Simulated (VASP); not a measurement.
# CuOF: single point with PBE

Crystal: CuOF.

```
Cu O F
1.0
     3.23041    0.00000    0.00000
    -1.61520    2.79761    0.00000
     0.00000    0.00000    3.69352
Cu O F
1 1 1
Direct
  0.66667 0.33333 0.50000
  0.33333 0.66667 0.50000
  0.00000 0.00000 0.00000
```

The cell was generated, and may not be a known phase.

```
Program                : VASP 6.6.1
Task                   : single point
Functional             : PBE
Potentials or basis    : VASP PAW PBE potentials, release 64 (Cu_sv_GW, O, F)
Cutoff                 : 700 eV
k mesh                 : 18 × 18 × 14
Occupations            : gaussian, width 0.1 eV
Spin                   : collinear spin, ferromagnetic start
Starting moments       : [0.76, 0.9, 0.31] μB
Dipole correction      : no
Further INCAR settings : ALGO = Normal; EDIFF = 1e-06; NBANDS = 27
```

```
Pressure                                              : -2.6 GPa
Net moment                                            : 1.44 μB per cell
Site moments                                          : Cu +0.51; O +0.59; F +0.26 μB
Valence electrons inside the program's atomic spheres : Cu 17.37; O 4.89; F 5.99
```

Stress tensor (GPa, compression positive):
```
-2.55  0.00  0.00
 0.00 -2.55  0.00
 0.00  0.00 -2.79
```

Levels at points of the mesh, in eV from the Fermi level:
Spin up:
| k point | band 13 | band 14 | band 15 | band 16 | band 17 | band 18 | band 19 | band 20 | band 21 | band 22 |
| --- | --- | --- | --- | --- | --- | --- | --- | --- | --- | --- |
| (0.00, 0.00, 0.00) | -1.40 | -1.40 | -0.87 | 0.60 | 0.60 | 4.12 | 12.35 | 13.76 | 15.17 | 15.17 |
| (0.50, 0.00, 0.00) | -2.15 | -1.80 | -0.88 | -0.79 | -0.62 | 8.50 | 10.56 | 12.13 | 14.46 | 17.78 |
| (0.00, 0.00, 0.50) | -1.74 | -1.25 | -1.25 | 0.61 | 0.61 | 6.80 | 8.09 | 15.16 | 15.16 | 19.70 |
| (0.50, 0.00, 0.50) | -1.69 | -1.28 | -1.15 | -0.85 | -0.74 | 9.09 | 9.09 | 12.39 | 15.31 | 17.78 |
Spin down:
```tsv
k point	band 12	band 13	band 14	band 15	band 16	band 17	band 18	band 19
(0.00, 0.00, 0.00)	-1.65	-0.91	-0.91	0.28	1.33	1.33	4.41	12.46
(0.50, 0.00, 0.00)	-1.72	-1.64	-1.09	-0.35	0.01	0.35	8.80	10.85
(0.00, 0.00, 0.50)	-1.89	-1.26	-0.73	-0.73	1.35	1.35	7.15	8.59
(0.50, 0.00, 0.50)	-1.59	-1.18	-0.65	-0.60	-0.36	0.62	9.20	9.38
```

Run time: 19 min on 1 thread of Intel(R) Xeon(R) 6975P-C (Granite Rapids) (shared host), peak memory 0.74 GiB.

Caveat: a cell with one magnetic atom can't hold antiferromagnetic order, which such compounds often take; semilocal functionals often make such compounds metallic where correlation or magnetic order opens a gap, which also shifts bond lengths. With open d or f shells a metallic result of PBE can be an artefact of self-interaction; +U or a hybrid may open a gap.
